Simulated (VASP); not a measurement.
# SiO2 (Ibam) in VASP: single point with PBE+D3(BJ)

Aim: the single point of SiO2 with PBE+D3(BJ).

All numbers are computed with VASP 6.6.1; they aren't measurements. Logs are shortened: lines on timing, memory, paths and dates and some standing lists are left out, and cuts for length are marked.

## (1) The cell of the first run

The structure is orthorhombic, space group Ibam (No. 72). Conventional cell: a = 5.704 Å, b = 5.778 Å, c = 4.719 Å, α = 90.00°, β = 90.00°, γ = 90.00°. Si (site symmetry 222) has 4 O at 1.67 Å within 2.2 Å. O (site symmetry m) has 2 Si at 1.67 Å within 2.2 Å.

## (2) Single point, PBE+D3(BJ)

Contents of INCAR:

```
SYSTEM = SiO2
  PREC = Accurate
  ENCUT = 520
  EDIFF = 1E-7
  ISMEAR = 0
  SIGMA = 0.02
  LREAL = .FALSE.
  LASPH = .TRUE.
  NELM = 100
  ALGO = Normal
  ISIF = 2
  LWAVE = .FALSE.
  LCHARG = .FALSE.
  GGA = PE
  IVDW = 12
  NBANDS = 25
```

Contents of KPOINTS:

```
Automatic mesh
0
G
  6 6 6
  0 0 0
```

Contents of POSCAR:

```
SiO2
1.0
   -2.8520423578      2.8888696450      2.3596820776
    2.8520423578     -2.8888696450      2.3596820776
    2.8520423578      2.8888696450     -2.3596820776
Si O
2 4
Direct
    0.7500000000      0.7500000000      0.0000000000
    0.2500000000      0.2500000000      0.0000000000
    0.8555672680      0.8530949004      0.7086621684
    0.3555672680      0.6469050996      0.0024723676
    0.6444327320      0.3530949004      0.9975276324
    0.1444327320      0.1469050996      0.2913378316
```

Potentials or basis: VASP PAW PBE potentials, release 64 (Si, O).

Command:

```console
cat potpaw_PBE.64/Si/POTCAR potpaw_PBE.64/O/POTCAR > POTCAR
mpirun -np 1 vasp_std > vasp.out
```

OUTCAR:

```text
SYSTEM = SiO2
   PREC = Accurate
   ENCUT = 520
   EDIFF = 1E-7
   ISMEAR = 0
   LREAL = .FALSE.
   LASPH = .TRUE.
   NELM = 100
   ISIF = 2
   GGA = PE
   IVDW = 12
 IVDW          = 12

 ion  position               nearest neighbor table
   1  0.750  0.750  0.000-   4 1.67   5 1.67   6 1.67   3 1.67   2 2.36   2 2.36
   2  0.250  0.250  0.000-   4 1.67   5 1.67   3 1.67   6 1.67   1 2.36   1 2.36
   3  0.856  0.853  0.709-   2 1.67   1 1.67
   4  0.356  0.647  0.002-   1 1.67   2 1.67
   5  0.644  0.353  0.998-   1 1.67   2 1.67
   6  0.144  0.147  0.291-   1 1.67   2 1.67

  LATTYP: Found a body centered orthorhombic cell.
 ALAT       =     4.7193641552
 B/A-ratio  =     1.2086553459
 C/A-ratio  =     1.2242622311

  Lattice vectors:

 A1 = (   2.8520423578,  -2.8888696450,   2.3596820776)
 A2 = (  -2.8520423578,  -2.8888696450,  -2.3596820776)
 A3 = (   2.8520423578,   2.8888696450,  -2.3596820776)

Analysis of symmetry for initial positions (statically):
=====================================================================
 Subroutine PRICEL returns:
 Original cell was already a primitive cell.

 Routine SETGRP: Setting up the symmetry group for a
 body centered orthorhombic supercell.

 Subroutine GETGRP returns: Found  8 space group operations
 (whereof  4 operations were pure point group operations)
 out of a pool of  8 trial point group operations.

The static configuration has the point symmetry C_2h.
 The point group associated with its full space group is D_2h.

Analysis of symmetry for dynamics (positions and initial velocities):
=====================================================================
 Subroutine PRICEL returns:
 Original cell was already a primitive cell.

 Routine SETGRP: Setting up the symmetry group for a
 body centered orthorhombic supercell.

 Subroutine GETGRP returns: Found  8 space group operations
 (whereof  4 operations were pure point group operations)
 out of a pool of  8 trial point group operations.

The dynamic configuration has the point symmetry C_2h.
 The point group associated with its full space group is D_2h.

 Subroutine INISYM returns: Found  8 space group operations
 (whereof  4 operations are pure point group operations),
 and found     1 'primitive' translations

----------------------------------------------------------------------------------------

                                     Primitive cell

  volume of cell :      77.7674

[... 98 lines left out ...]
   EDIFFG = 0.1E-05   stopping-criterion for IOM
   NSW    =      0    number of steps for IOM
   IBRION =     -1    ionic relax: 0-MD 1-quasi-New 2-CG
   NFREE  =      0    steps in history (QN), initial steepest desc. (CG)
   ISIF   =      2    stress and relaxation
   ISYM   =      2    0-nonsym 1-usesym 2-fastsym
   POTIM  = 0.5000    time-step for ionic-motion
   TEBEG  =    0.0;   TEEND  =   0.0 temperature during run
   PSTRESS=    0.0 pullay stress
   NELECT =      32.0000    total number of electrons
   NUPDOWN=      -1.0000    fix difference up-down
   EMIN   =  10.00;   EMAX   =-10.00  energy-range for DOS
   EFERMI =   0.00;   METHOD = LEGACY
   ISMEAR =     0;   SIGMA  =   0.02  broadening in eV -4-tet -1-fermi 0-gaus
   EFERMI_NEDOS =   21; number of points for ismear=-14 and -15
   IALGO  =     38    algorithm
   IMIX   =      4    mixing-type and parameters
     AMIX     =   0.40;   BMIX     =  1.00
     AMIX_MAG =   1.60;   BMIX_MAG =  1.00
  volume/ion in A,a.u.               =      12.96        87.47
  Fermi-wavevector in a.u.,A,eV,Ry     =   1.217659  2.301042 20.173270  1.482693
  Thomas-Fermi vector in A             =   2.352972
   LORBIT       =      0    0 simple, 1 ext, 2 COOP (PROOUT), +10 PAW based schemes
   GGA     = PE    functional components
   LHFCALC =     F    Hartree Fock is set to
   AEXX    =    0.0000 exact exchange contribution
   IVDW    =    12    specifies the selected vdW correction
   LEPSILON=     F    determine dielectric tensor
   LRPA    =     F    only Hartree local field effects (RPA)
 non-spin polarized calculation
 Gauss-broadening in eV      SIGMA  =   0.02
  energy-cutoff  :      520.00
  volume of cell :       77.77
 maximum number of plane-waves:      2105
   NGX = 17   NGY = 17   NGZ = 17

 number of electron      31.9999981 magnetization

 Free energy of the ion-electron system (eV)
  ---------------------------------------------------
  ext. energy  EPLUGINS =         0.00000000
  ---------------------------------------------------
  free energy    TOTEN  =       -44.94832261 eV

  energy without entropy =      -44.94832261  energy(sigma->0) =      -44.94832261

 E-fermi :   1.1483     XC(G=0):  -9.0928

 val. band max:        0.9731303383   @ k =   0.5000   0.5000   0.5000
 cond. band min:       5.7803115091   @ k =   0.0000   0.0000   0.0000
 fundamental gap:      4.8071811708
 Fermi energy:         1.1483321150

 k-point     1 :       0.0000    0.0000    0.0000
  band No.  band energies     occupation
      1     -18.9981      2.00000
      2     -17.3031      2.00000
      3     -16.0527      2.00000
      4     -16.0419      2.00000
      5      -5.8141      2.00000
      6      -4.1460      2.00000
[... 661 lines left out ...]
     24      12.2261      0.00000
     25      13.6466      0.00000

 [... further k-points ...]

------------------------ aborting loop because EDIFF is reached ----------------------------------------

 Edisp (eV)   -0.81752

 E8    (eV) :    -0.2745

  FORCE on cell =-STRESS in cart. coord.  units (eV):
  Direction    XX          YY          ZZ          XY          YZ          ZX
  --------------------------------------------------------------------------------------
  -------------------------------------------------------------------------------------
  Total       0.09569     0.06070     0.51475     0.00000     0.00000     0.00000
  in kB       1.97138     1.25052    10.60487     0.00000     0.00000     0.00000
  external pressure =        4.61 kB  Pullay stress =        0.00 kB

 VOLUME and BASIS-vectors are now :
 -----------------------------------------------------------------------------
  energy-cutoff  :      520.00
  volume of cell :       77.77
      direct lattice vectors                 reciprocal lattice vectors
    -2.852042358  2.888869645  2.359682078     0.000000000  0.173078076  0.211892951
     2.852042358 -2.888869645  2.359682078     0.175312964  0.000000000  0.211892951
     2.852042358  2.888869645 -2.359682078     0.175312964  0.173078076  0.000000000

 POSITION                                       TOTAL-FORCE (eV/Angst)
 -----------------------------------------------------------------------------------
      0.00000      0.00000      3.53952         0.000000     -0.000000      0.000000
      0.00000      0.00000      1.17984         0.000000     -0.000000      0.000000
      2.01408      2.05437      2.35968        -0.064109     -0.063416      0.000000
      0.83796     -0.83449      2.35968         0.064109     -0.063416      0.000000
      2.01408      3.72336      0.00000        -0.064109      0.063416     -0.000000
      0.83796      0.83449     -0.00000         0.064109      0.063416     -0.000000
 -----------------------------------------------------------------------------------
    total drift:                               -0.000000     -0.000000      0.000000

  FREE ENERGIE OF THE ION-ELECTRON SYSTEM (eV)
  ---------------------------------------------------
  free  energy   TOTEN  =       -45.7658400278 eV

  energy  without entropy=      -45.7658400278  energy(sigma->0) =      -45.76584003
```

OSZICAR:

```text
N       E                     dE             d eps       ncg     rms          rms(c)
DAV:   1     0.155321631888E+03    0.15532E+03   -0.16613E+04  2300   0.118E+03
DAV:   2    -0.402992687084E+02   -0.19562E+03   -0.18706E+03  3127   0.265E+02
DAV:   3    -0.502108023718E+02   -0.99115E+01   -0.98608E+01  2940   0.602E+01
DAV:   4    -0.503016305225E+02   -0.90828E-01   -0.90790E-01  2613   0.659E+00
DAV:   5    -0.503027340744E+02   -0.11036E-02   -0.11032E-02  2845   0.714E-01    0.185E+01
DAV:   6    -0.449838884604E+02    0.53188E+01   -0.16361E+01  2597   0.260E+01    0.916E+00
DAV:   7    -0.449548967840E+02    0.28992E-01   -0.49842E-01  2582   0.448E+00    0.350E+00
DAV:   8    -0.449408955722E+02    0.14001E-01   -0.53644E-02  2832   0.186E+00    0.114E+00
DAV:   9    -0.449473809343E+02   -0.64854E-02   -0.17827E-02  2375   0.101E+00    0.276E-01
DAV:  10    -0.449482375031E+02   -0.85657E-03   -0.18928E-03  2591   0.281E-01    0.900E-02
DAV:  11    -0.449483053565E+02   -0.67853E-04   -0.21477E-04  2509   0.113E-01    0.394E-02
DAV:  12    -0.449483212705E+02   -0.15914E-04   -0.22213E-05  2482   0.335E-02    0.429E-03
DAV:  13    -0.449483225649E+02   -0.12944E-05   -0.17345E-06  2751   0.915E-03    0.354E-03
DAV:  14    -0.449483226090E+02   -0.44152E-07   -0.14495E-07  2062   0.298E-03
   1 F= -.45765840E+02 E0= -.45765840E+02  d E =-.245815E-37
```

It took 80 s on 1 thread of Intel Xeon 8259CL, shared host; peak memory 0.24 GiB.

Results:

```
Free energy                : -45.7658 eV
Pressure                   : 0.5 GPa
Largest force              : 0.090 eV/Å
Band gap on the k mesh     : 4.81 eV (least direct gap 5.31 eV)
Dispersion energy per atom : -0.136 eV
```

Forces on the atoms (eV/Å):
```
Si   0.000  0.000  0.000
Si   0.000  0.000  0.000
O   -0.064 -0.063  0.000
O    0.064 -0.063  0.000
O   -0.064  0.063  0.000
O    0.064  0.063  0.000
```

Stress tensor (GPa, compression positive):
```
0.20 0.00 0.00
0.00 0.13 0.00
0.00 0.00 1.06
```

Levels at points of the mesh, in eV from the valence-band top:
| k point | band 14 | band 15 | band 16 | band 17 | band 18 | band 19 |
| --- | --- | --- | --- | --- | --- | --- |
| (0.00, 0.00, 0.00) | -0.67 | -0.51 | -0.51 | 4.81 | 9.28 | 9.35 |
| (0.50, 0.00, 0.00) | -1.09 | -0.99 | -0.99 | 8.47 | 8.47 | 8.62 |
| (0.00, 0.50, 0.00) | -1.09 | -0.98 | -0.98 | 8.45 | 8.45 | 8.63 |
| (0.50, 0.50, 0.00) | -1.13 | -0.48 | -0.28 | 6.33 | 8.76 | 9.19 |
| (0.50, 0.50, 0.50) | -1.09 | -1.08 | 0.00 | 7.60 | 8.57 | 8.59 |

A k mesh can miss the band edges. Expect the measured gap to be larger: semilocal functionals such as PBE lack the derivative discontinuity.
